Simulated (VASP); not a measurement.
# WS2 in VASP: further runs

The runs below take WS2 through single point, with PBEsol.

All numbers are computed with VASP 6.6.1; they aren't measurements. Logs are shortened: lines on timing, memory, paths and dates and some standing lists are left out, and cuts for length are marked.

**1. The cell of the first run**

The cell holds a slab with vacuum, 3 atoms: a = 3.224 Å, b = 3.224 Å, c = 17.801 Å, α = 90.00°, β = 90.00°, γ = 120.00°.

**2. Single point, PBEsol (strain +0.025 along x and y, +0.050 along z)**

Input file INCAR:

```
SYSTEM = WS2
PREC = Accurate
ENCUT = 520
EDIFF = 1E-7
ISMEAR = 0
SIGMA = 0.05
LREAL = .False.
LASPH = .True.
NELM = 60
ALGO = Normal
ISIF = 2
LWAVE = .False.
LCHARG = .False.
GGA = PS
NBANDS = 20
```

Input file KPOINTS:

```
regular mesh
0
Gamma
  12 12 2
  0 0 0
```

Input file POSCAR:

```
WS2
1.0
    3.2244206304      0.0000000000      0.0000000000
   -1.6122103152      2.7924301784      0.0000000000
    0.0000000000      0.0000000000     17.8010921388
W S
1 2
Direct
    0.3333333333      0.6666666667      0.0000000000
    0.6666666667      0.3333333333      0.9075761491
    0.6666666667      0.3333333333      0.0924238509
```

Potentials or basis: VASP PAW PBE potentials, release 64 (W_sv, S).

On the command line:

```
cat potpaw_PBE.64/W_sv/POTCAR potpaw_PBE.64/S/POTCAR > POTCAR
mpirun -np 1 vasp_std > vasp.out
```

OUTCAR:

```text
SYSTEM = WS2
   PREC = Accurate
   ENCUT = 520
   EDIFF = 1E-7
   ISMEAR = 0
   LREAL = .False.
   LASPH = .True.
   NELM = 60
   ISIF = 2
   GGA = PS

 ion  position               nearest neighbor table
   1  0.333  0.667  0.000-   2 2.48   3 2.48   2 2.48   3 2.48   2 2.48   3 2.48
   2  0.667  0.333  0.908-   1 2.48   1 2.48   1 2.48
   3  0.667  0.333  0.092-   1 2.48   1 2.48   1 2.48

  LATTYP: Found a hexagonal cell.
 ALAT       =     3.2244206304
 C/A-ratio  =     5.5207102854

  Lattice vectors:

 A1 = (   3.2244206304,   0.0000000000,   0.0000000000)
 A2 = (  -1.6122103152,   2.7924301784,   0.0000000000)
 A3 = (   0.0000000000,   0.0000000000,  17.8010921388)

Analysis of symmetry for initial positions (statically):
=====================================================================
 Subroutine PRICEL returns:
 Original cell was already a primitive cell.

 Routine SETGRP: Setting up the symmetry group for a
 hexagonal supercell.

 Subroutine GETGRP returns: Found 12 space group operations
 (whereof 12 operations were pure point group operations)
 out of a pool of 24 trial point group operations.

The static configuration has the point symmetry D_3h.

Analysis of symmetry for dynamics (positions and initial velocities):
=====================================================================
 Subroutine PRICEL returns:
 Original cell was already a primitive cell.

 Routine SETGRP: Setting up the symmetry group for a
 hexagonal supercell.

 Subroutine GETGRP returns: Found 12 space group operations
 (whereof 12 operations were pure point group operations)
 out of a pool of 24 trial point group operations.

The dynamic configuration has the point symmetry D_3h.

 Subroutine INISYM returns: Found 12 space group operations
 (whereof 12 operations are pure point group operations),
 and found     1 'primitive' translations

----------------------------------------------------------------------------------------

                                     Primitive cell

  volume of cell :     160.2805

  direct lattice vectors                    reciprocal lattice vectors
     3.224420630  0.000000000  0.000000000     0.310133235  0.179055507  0.000000000
    -1.612210315  2.792430178  0.000000000     0.000000000  0.358111013  0.000000000
     0.000000000  0.000000000 17.801092139     0.000000000  0.000000000  0.056176329

  length of vectors
     3.224420630  3.224420630 17.801092139     0.358111013  0.358111013  0.056176329

  position of ions in fractional coordinates (direct lattice)
     0.333333333  0.666666667  0.000000000
     0.666666667  0.333333333  0.907576149
     0.666666667  0.333333333  0.092423851

  ion indices of the primitive-cell ions
   primitive index   ion index
                 1           1
                 2           2
                 3           3

----------------------------------------------------------------------------------------

 KPOINTS: regular mesh

Automatic generation of k-mesh.
 Grid dimensions read from file:
 generate k-points for:   12   12    2

 Generating k-lattice:

  Cartesian coordinates                     Fractional coordinates (reciprocal lattice)
     0.025844436  0.014921292  0.000000000     0.083333333 -0.000000000  0.000000000
     0.000000000  0.029842584  0.000000000     0.000000000  0.083333333  0.000000000
     0.000000000  0.000000000  0.028088164     0.000000000  0.000000000  0.500000000

  Length of vectors
     0.029842584  0.029842584  0.028088164

  Shift w.r.t. Gamma in fractional coordinates (k-lattice)
     0.000000000  0.000000000  0.000000000

 Subroutine IBZKPT returns following result:
 ===========================================

 Found     38 irreducible k-points:

 Following reciprocal coordinates:
            Coordinates               Weight
  0.000000  0.000000  0.000000      1.000000
  0.083333 -0.000000  0.000000      6.000000
  0.166667  0.000000  0.000000      6.000000
  0.250000  0.000000  0.000000      6.000000
  0.333333 -0.000000  0.000000      6.000000
  0.416667  0.000000  0.000000      6.000000
[... 16 lines left out ...]
  0.250000  0.000000  0.500000      6.000000
  0.333333 -0.000000  0.500000      6.000000
 [... further k-points ...]
   k-points           NKPTS =     38   k-points in BZ     NKDIM =     38   number of bands    NBANDS=     20
   number of dos      NEDOS =    301   number of ions     NIONS =      3
   total plane-waves  NPLWV =  80640
   dimension x,y,z NGX =    24 NGY =   24 NGZ =  140
   dimension x,y,z NGXF=    48 NGYF=   48 NGZF=  280
   ions per type =               1   2
   NGX,Y,Z   is equivalent  to a cutoff of  12.37, 12.37, 13.07 a.u.
   NGXF,Y,Z  is equivalent  to a cutoff of  24.75, 24.75, 26.15 a.u.
 SYSTEM =  WS2
   PREC   = accura    normal or accurate (medium, high low for compatibility)
   ISTART =      0    job   : 0-new  1-cont  2-samecut
   ICHARG =      2    charge: 1-file 2-atom 10-const
   ISPIN  =      1    spin polarized calculation?
   LNONCOLLINEAR =      F non collinear calculations
   LSORBIT =      F    spin-orbit coupling
   LASPH  =      T    aspherical Exc in radial PAW
   ENCUT  =  520.0 eV  38.22 Ry    6.18 a.u.   6.00  6.00 33.10*2*pi/ulx,y,z
   NELM   =     60;   NELMIN=  2; NELMDL= -5     # of ELM steps
   EDIFF  = 0.1E-06   stopping-criterion for ELM
   LREAL  =      F    real-space projection
   EDIFFG = 0.1E-05   stopping-criterion for IOM
   NSW    =      0    number of steps for IOM
   IBRION =     -1    ionic relax: 0-MD 1-quasi-New 2-CG
   NFREE  =      0    steps in history (QN), initial steepest desc. (CG)
   ISIF   =      2    stress and relaxation
   ISYM   =      2    0-nonsym 1-usesym 2-fastsym
   POTIM  = 0.5000    time-step for ionic-motion
   TEBEG  =    0.0;   TEEND  =   0.0 temperature during run
   PSTRESS=    0.0 pullay stress
   NELECT =      26.0000    total number of electrons
   NUPDOWN=      -1.0000    fix difference up-down
   EMIN   =  10.00;   EMAX   =-10.00  energy-range for DOS
   EFERMI =   0.00;   METHOD = LEGACY
   ISMEAR =     0;   SIGMA  =   0.05  broadening in eV -4-tet -1-fermi 0-gaus
   EFERMI_NEDOS =   21; number of points for ismear=-14 and -15
   IALGO  =     38    algorithm
   IMIX   =      4    mixing-type and parameters
     AMIX     =   0.40;   BMIX     =  1.00
     AMIX_MAG =   1.60;   BMIX_MAG =  1.00
  volume/ion in A,a.u.               =      53.43       360.54
  Fermi-wavevector in a.u.,A,eV,Ry     =   0.892837  1.687218 10.846002  0.797159
  Thomas-Fermi vector in A             =   2.014838
   LORBIT       =      0    0 simple, 1 ext, 2 COOP (PROOUT), +10 PAW based schemes
   GGA     = PS    functional components
   LHFCALC =     F    Hartree Fock is set to
   AEXX    =    0.0000 exact exchange contribution
   IVDW    =     0    specifies the selected vdW correction
   LEPSILON=     F    determine dielectric tensor
   LRPA    =     F    only Hartree local field effects (RPA)
 non-spin polarized calculation
 Gauss-broadening in eV      SIGMA  =   0.05
  energy-cutoff  :      520.00
  volume of cell :      160.28
 maximum number of plane-waves:      4374
 NGX is ok and might be reduce to    24
   NGX = 11   NGY = 11   NGZ = 67

 number of electron      26.0000004 magnetization

 Free energy of the ion-electron system (eV)
  ---------------------------------------------------
  ext. energy  EPLUGINS =         0.00000000
  ---------------------------------------------------
  free energy    TOTEN  =       -24.98921166 eV

  energy without entropy =      -24.98921166  energy(sigma->0) =      -24.98921166

 E-fermi :  -1.2246     XC(G=0):  -4.3536

 val. band max:       -1.5108849630   @ k =   0.3333   0.3333   0.0000
 cond. band min:       0.2301195974   @ k =   0.1667   0.1667   0.5000
 fundamental gap:      1.7410045604
 Fermi energy:        -1.2245820252

 k-point     1 :       0.0000    0.0000    0.0000
  band No.  band energies     occupation
      1     -75.6877      2.00000
      2     -39.8645      2.00000
      3     -39.7280      2.00000
      4     -39.7280      2.00000
      5     -15.8334      2.00000
      6     -14.5056      2.00000
[... 12 lines left out ...]
     19       3.9758      0.00000
     20       4.0130      0.00000

 k-point     2 :       0.0833   -0.0000    0.0000
  band No.  band energies     occupation
      1     -75.6869      2.00000
      2     -39.8613      2.00000
      3     -39.7468      2.00000
      4     -39.7325      2.00000
      5     -15.7279      2.00000
      6     -14.4589      2.00000
[... 12 lines left out ...]
     19       4.1117      0.00000
     20       4.2718      0.00000

 k-point     3 :       0.1667    0.0000    0.0000
  band No.  band energies     occupation
      1     -75.6844      2.00000
      2     -39.8525      2.00000
      3     -39.7979      2.00000
      4     -39.7446      2.00000
      5     -15.4268      2.00000
      6     -14.3260      2.00000
[... 12 lines left out ...]
     19       4.4996      0.00000
     20       4.9598      0.00000

 k-point     4 :       0.2500    0.0000    0.0000
  band No.  band energies     occupation
      1     -75.6811      2.00000
      2     -39.8670      2.00000
      3     -39.8404      2.00000
      4     -39.7611      2.00000
      5     -14.9776      2.00000
      6     -14.1297      2.00000
[... 12 lines left out ...]
     19       5.0916      0.00000
     20       5.4427      0.00000

 k-point     5 :       0.3333   -0.0000    0.0000
  band No.  band energies     occupation
      1     -75.6778      2.00000
      2     -39.9352      2.00000
      3     -39.8282      2.00000
      4     -39.7776      2.00000
      5     -14.4668      2.00000
      6     -13.9123      2.00000
[... 12 lines left out ...]
     19       5.5726      0.00000
     20       5.7153      0.00000
[... 353 lines left out ...]
      6     -14.4589      2.00000
[... 12 lines left out ...]
     19       3.9257      0.00000
     20       4.4950      0.00000

 k-point    22 :       0.1667    0.0000    0.5000
  band No.  band energies     occupation
      1     -75.6844      2.00000
      2     -39.8525      2.00000
      3     -39.7979      2.00000
      4     -39.7446      2.00000
      5     -15.4268      2.00000
      6     -14.3260      2.00000
[... 12 lines left out ...]
     19       4.3200      0.00000
     20       5.2451      0.00000

 k-point    23 :       0.2500    0.0000    0.5000
  band No.  band energies     occupation
      1     -75.6811      2.00000
      2     -39.8670      2.00000
      3     -39.8404      2.00000
      4     -39.7611      2.00000
      5     -14.9776      2.00000
      6     -14.1297      2.00000
[... 12 lines left out ...]
     19       4.9403      0.00000
     20       5.6575      0.00000

 k-point    24 :       0.3333   -0.0000    0.5000
  band No.  band energies     occupation
      1     -75.6778      2.00000
      2     -39.9352      2.00000
      3     -39.8282      2.00000
      4     -39.7775      2.00000
      5     -14.4668      2.00000
      6     -13.9123      2.00000
[... 12 lines left out ...]
     19       5.6199      0.00000
     20       5.6514      0.00000

 [... further k-points ...]

------------------------ aborting loop because EDIFF is reached ----------------------------------------

  FORCE on cell =-STRESS in cart. coord.  units (eV):
  Direction    XX          YY          ZZ          XY          YZ          ZX
  --------------------------------------------------------------------------------------
  -------------------------------------------------------------------------------------
  Total       -4.3039989     -4.3039989     -6.0624485     -0.0000000      0.0000000      0.0000000
  in kB      -43.0231369    -43.0231369    -60.6007475     -0.0000000      0.0000000      0.0000000
  external PRESSURE =     -48.8823404 kB  Pullay stress =       0.0000000 kB

 VOLUME and BASIS-vectors are now :
 -----------------------------------------------------------------------------
  energy-cutoff  :      520.00
  volume of cell :      160.28
      direct lattice vectors                 reciprocal lattice vectors
     3.224420630  0.000000000  0.000000000     0.310133235  0.179055507  0.000000000
    -1.612210315  2.792430178  0.000000000     0.000000000  0.358111013  0.000000000
     0.000000000  0.000000000 17.801092139     0.000000000  0.000000000  0.056176329

 POSITION                                       TOTAL-FORCE (eV/Angst)
 -----------------------------------------------------------------------------------
     -0.00000      1.86162      0.00000        -0.000000     -0.000000      0.000000
      1.61221      0.93081     16.15585         0.000000      0.000000      1.834455
      1.61221      0.93081      1.64525         0.000000      0.000000     -1.834455
 -----------------------------------------------------------------------------------
    total drift:                               -0.000000      0.000000     -0.000000

  FREE ENERGIE OF THE ION-ELECTRON SYSTEM (eV)
  ---------------------------------------------------
  free  energy   TOTEN  =       -24.9892116619 eV

  energy  without entropy=      -24.9892116619  energy(sigma->0) =      -24.98921166
```

Run time: 4 min. Hardware: 1 thread of Intel Xeon 8259CL, shared host; peak memory 0.33 GiB.

Results:

```
Free energy            : -24.9892 eV
Largest force          : 1.834 eV/Å
Band gap on the k mesh : 1.74 eV (least direct gap 1.84 eV)
```

Forces in eV/Å, atoms in the order of the input:
```
W    0.000  0.000  0.000
S    0.000  0.000  1.834
S    0.000  0.000 -1.834
```

Levels at points of the mesh, in eV from the valence-band top:
```
           k point  band 9  band 10  band 11  band 12  band 13  band 14  band 15  band 16  band 17  band 18
(0.00, 0.00, 0.00)   -2.47    -2.22    -1.37    -1.37    -0.26     2.68     2.68     2.69     2.69     4.72
(0.50, 0.00, 0.00)   -4.20    -3.08    -2.25    -1.14    -0.95     2.69     3.03     3.72     4.21     4.87
(0.00, 0.00, 0.50)   -2.47    -2.22    -1.37    -1.37    -0.26     2.68     2.68     2.69     2.69     4.74
(0.50, 0.00, 0.50)   -4.20    -3.08    -2.25    -1.14    -0.95     2.69     3.03     3.72     4.21     4.87
```

Caveat: the cell differs from its parent crystal (strain +0.025 along x and y, +0.050 along z); there is no dipole correction, which matters where the two faces differ; the PAW data sets were made with another functional, which shifts forces and pressure a little; spin-orbit coupling is left out, which moves the levels of the heavy elements.

**3. Single point, PBEsol (strain +0.050 along x and y, +0.025 along z)**

Input file INCAR:

```
SYSTEM = WS2
PREC = Accurate
ENCUT = 520
EDIFF = 1E-6
ISMEAR = 0
SIGMA = 0.05
LREAL = .FALSE.
LASPH = .TRUE.
NELM = 80
ALGO = Normal
ISIF = 2
LWAVE = .FALSE.
LCHARG = .TRUE.
GGA = PS
LELF = .TRUE.
LVHAR = .TRUE.
NBANDS = 20
```

Input file KPOINTS:

```
regular mesh
0
G
  12 12 2
  0 0 0
```

Input file POSCAR:

```
WS2
1.0
    3.3030650360      0.0000000000      0.0000000000
   -1.6515325180      2.8605382316      0.0000000000
    0.0000000000      0.0000000000     17.3772566117
W S
1 2
Direct
    0.3333333333      0.6666666667      0.0000000000
    0.6666666667      0.3333333333      0.9075761491
    0.6666666667      0.3333333333      0.0924238509
```

Potentials or basis: VASP PAW PBE potentials, release 64 (W_sv, S).

On the command line:

```
cat potpaw_PBE.64/W_sv/POTCAR potpaw_PBE.64/S/POTCAR > POTCAR
mpirun -np 1 vasp_std > vasp.out
```

Wall time 5.6 min (1 thread of Intel Xeon 8259CL, shared host); peak memory 0.38 GiB.

The run converged. Its results:

```
Free energy            : -24.8733 eV
Largest force          : 1.600 eV/Å
Band gap on the k mesh : 1.45 eV (least direct gap 1.52 eV)
```

Forces on the atoms (eV/Å):
```
W    0.000  0.000  0.000
S    0.000  0.000  1.600
S    0.000  0.000 -1.600
```

Levels at points of the mesh, in eV from the valence-band top:
```csv
k point,band 9,band 10,band 11,band 12,band 13,band 14,band 15,band 16,band 17,band 18
"(0.00, 0.00, 0.00)",-2.71,-1.96,-1.65,-1.65,0.00,2.50,2.50,2.59,2.59,4.41
"(0.50, 0.00, 0.00)",-4.14,-3.22,-2.05,-1.40,-0.89,2.34,2.75,3.65,4.12,4.70
"(0.00, 0.00, 0.50)",-2.71,-1.96,-1.65,-1.65,0.00,2.50,2.50,2.59,2.59,4.42
"(0.50, 0.00, 0.50)",-4.14,-3.22,-2.05,-1.40,-0.89,2.34,2.75,3.65,4.12,4.70
```

Caveat: the cell differs from its parent crystal (strain +0.050 along x and y, +0.025 along z); there is no dipole correction, which matters where the two faces differ; the PAW data sets were made with another functional, which shifts forces and pressure a little; spin-orbit coupling is left out, which moves the levels of the heavy elements.

**4. Single point, PBEsol (strain +0.050 along x and y, +0.050 along z)**

Input file INCAR:

```
SYSTEM = WS2
PREC     = Accurate       ! precision mode
ENCUT    = 520            ! plane-wave cutoff, eV
EDIFF    = 1E-7           ! SCF threshold, eV
ISMEAR   = 0              ! smearing method
SIGMA    = 0.05           ! smearing width, eV
LREAL    = .FALSE.        ! projectors in reciprocal space
LASPH    = .TRUE.         ! aspherical terms in the spheres
NELM     = 80             ! most SCF steps
ALGO     = Normal         ! electronic algorithm
ISIF     = 2              ! what is computed and relaxed
LWAVE    = .FALSE.        ! write WAVECAR
LCHARG   = .TRUE.         ! write CHGCAR
GGA      = PS             ! functional
LELF     = .TRUE.         ! ELF
LVHAR    = .TRUE.       
NBANDS   = 20             ! bands
```

Input file KPOINTS:

```
Automatic mesh
0
G
  12 12 2
  0 0 0
```

Changes to POSCAR since step 3:

```diff
@@ -4,3 +4,3 @@
    -1.6515325180      2.8605382316      0.0000000000
-    0.0000000000      0.0000000000     17.3772566117
+    0.0000000000      0.0000000000     17.8010921388
 W S
```

On the command line:

```
cat potpaw_PBE.64/W_sv/POTCAR potpaw_PBE.64/S/POTCAR > POTCAR
mpirun -np 1 vasp_std > vasp.out
```

Wall time 5.9 min (1 thread of Intel Xeon 8259CL, shared host); peak memory 0.39 GiB.

It converged, with:

```yaml
Free_energy: -24.7253 eV
Largest_force: 2.168 eV/Å
Band_gap_on_the_k_mesh: 1.59 eV
```

Forces in eV/Å, atoms in the order of the input:
```
W    0.000  0.000  0.000
S    0.000  0.000  2.168
S    0.000  0.000 -2.168
```

Levels at points of the mesh, in eV from the valence-band top:
| k point | band 9 | band 10 | band 11 | band 12 | band 13 | band 14 | band 15 | band 16 | band 17 | band 18 |
| --- | --- | --- | --- | --- | --- | --- | --- | --- | --- | --- |
| (0.00, 0.00, 0.00) | -2.47 | -2.01 | -1.46 | -1.46 | -0.09 | 2.51 | 2.51 | 2.52 | 2.52 | 4.42 |
| (0.50, 0.00, 0.00) | -4.02 | -3.02 | -2.09 | -1.24 | -0.86 | 2.40 | 2.78 | 3.58 | 3.99 | 4.68 |
| (0.00, 0.00, 0.50) | -2.47 | -2.01 | -1.46 | -1.46 | -0.09 | 2.51 | 2.51 | 2.52 | 2.52 | 4.42 |
| (0.50, 0.00, 0.50) | -4.02 | -3.02 | -2.09 | -1.24 | -0.86 | 2.40 | 2.78 | 3.58 | 3.99 | 4.68 |

Caveat: the cell differs from its parent crystal (strain +0.050 along x and y, +0.050 along z); there is no dipole correction, which matters where the two faces differ; the PAW data sets were made with another functional, which shifts forces and pressure a little; spin-orbit coupling is left out, which moves the levels of the heavy elements.

**5. The runs side by side**

| cell | gap on the mesh (eV) | largest force (eV/Å) |
| --- | --- | --- |
| a = 3.224, b = 3.224, c = 17.801 Å, angles 90.0, 90.0, 120.0°, 3 atoms | 1.74 | 1.83 |
| a = 3.303, b = 3.303, c = 17.377 Å, angles 90.0, 90.0, 120.0°, 3 atoms | 1.45 | 1.60 |
| a = 3.303, b = 3.303, c = 17.801 Å, angles 90.0, 90.0, 120.0°, 3 atoms | 1.59 | 2.17 |

Alike in all rows: task single point; level PBEsol; potentials or basis VASP PAW PBE potentials, release 64 (W_sv, S); no spin polarisation; k mesh 12 × 12 × 2; cutoff (eV) 520; smearing gaussian 0.05 eV.

Caveats: there is no dipole correction, which matters where the two faces differ; the PAW data sets were made with another functional, which shifts forces and pressure a little; spin-orbit coupling is left out, which moves the levels of the heavy elements.

Absolute energies hang on the potentials; compare differences alone.
